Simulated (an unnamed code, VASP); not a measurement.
## TeWSe: VASP beside the unnamed code

File INCAR:

```
SYSTEM = TeWSe
PREC = Accurate
ENCUT = 400
EDIFF = 1E-6
ISMEAR = 0
SIGMA = 0.04
LREAL = .False.
LASPH = .True.
NELM = 120
ALGO = Normal
ISIF = 2
LWAVE = .False.
LCHARG = .True.
LDIPOL = .True.
IDIPOL = 3
DIPOL = 0.5 0.5 0.638
GGA = PS
IVDW = 13
LELF = .True.
LVHAR = .True.
LVACPOTAV = .True.
NBANDS = 20
GGA_COMPAT = .False.
NELMDL = -8
```

Contents of KPOINTS:

```
regular mesh
0
Gamma
  12 12 1
  0 0 0
```

File POSCAR:

```
TeWSe
1.0
    3.3033699307      0.0000000000      0.0000000000
   -1.6516849654      2.8608022781      0.0000000000
    0.0000000000      0.0000000000     25.0400000000
Se W Te
1 1 1
Direct
    0.6666666667      0.3333333333      0.5692661373
    0.3333333333      0.6666666667      0.6349670552
    0.6666666667      0.3333333333      0.7107858946
```

Input for the unnamed code:

```yaml
crystal:
  lattice:
    - [3.3033699307, 0.0, 0.0]
    - [-1.6516849654, 2.8608022781, 0.0]
    - [0.0, 0.0, 25.04]
  atoms:
    - { symbol: Se, position: [0.6666666667, 0.3333333333, 0.5692661373] }
    - { symbol: W, position: [0.3333333333, 0.6666666667, 0.6349670552] }
    - { symbol: Te, position: [0.6666666667, 0.3333333333, 0.7107858946] }
basis:
  ecutwfc: 420
kpoints:
  mp_grid: { grid: [12, 12, 1] }
hamiltonian:
  xc: pbesol
  dispersion: d4
  pseudopotentials: { kind: paw, paw: { folder: soft_1 } }
scf:
  occupations: { method: gaussian, width: 0.04 }
  n_extra_bands: 7
  max_iter: 160
output:
  forces: true
  eigenvalues: true
  write_density: true
  write_potential: true
  elf: true
  volumetric_format: npy
efield:
  axis: 3
  dipole_correction: true
```

Alike in both runs: task single point; functional PBEsol; dispersion D4; k mesh 12 × 12 × 1; occupations gaussian, width 0.04 eV; no spin polarisation.

|  | VASP | unnamed code |
| --- | --- | --- |
| version | VASP 6.6.1 | unnamed code |
| potentials or method | VASP PAW PBE potentials, release 64 (Se, W_sv, Te) | scalar-relativistic, plane waves, PAW |
| plane-wave cutoff (eV) | 400 | 420 |
| valence electrons in the cell | 26 | 46 |

VASP gave:

```
gap on the k mesh at the Fermi level (eV) : 1.45
least direct gap on the mesh (eV)         : 1.81
rms of the force components (eV/Å)        : 0.029
```

Q: Which values does the unnamed code return?

A: gap on the k mesh at the Fermi level (eV): 1.45; least direct gap on the mesh (eV): 1.82; rms of the force components (eV/Å): 0.005.

VASP's potentials were made for PBE, not for PBEsol, and the unnamed code warns of the same on its side. Atom by atom the forces differ by 0.023 eV/Å (rms over components). VASP's potentials hold 26 valence electrons a cell and the unnamed code's 46, so a difference there can come from the potentials and not from the codes. The unnamed code's warnings: vacuum below fermi.

Neither program's run includes spin-orbit coupling.

How long it took:

- unnamed code: 15 s of wall time on 2 threads of an Intel Xeon Platinum 8259CL (Skylake/Cascade Lake), started by `dft run input.yaml --threads 2 --pin off --max-ram 5120MiB --backend cpu --events-out ev --progress --plain --runs-dir out`.

Each time is that of a single run on a shared host, so it is rough. A time includes anything else that the run computed. The unnamed code was a development build. These times show the scale of the cost.
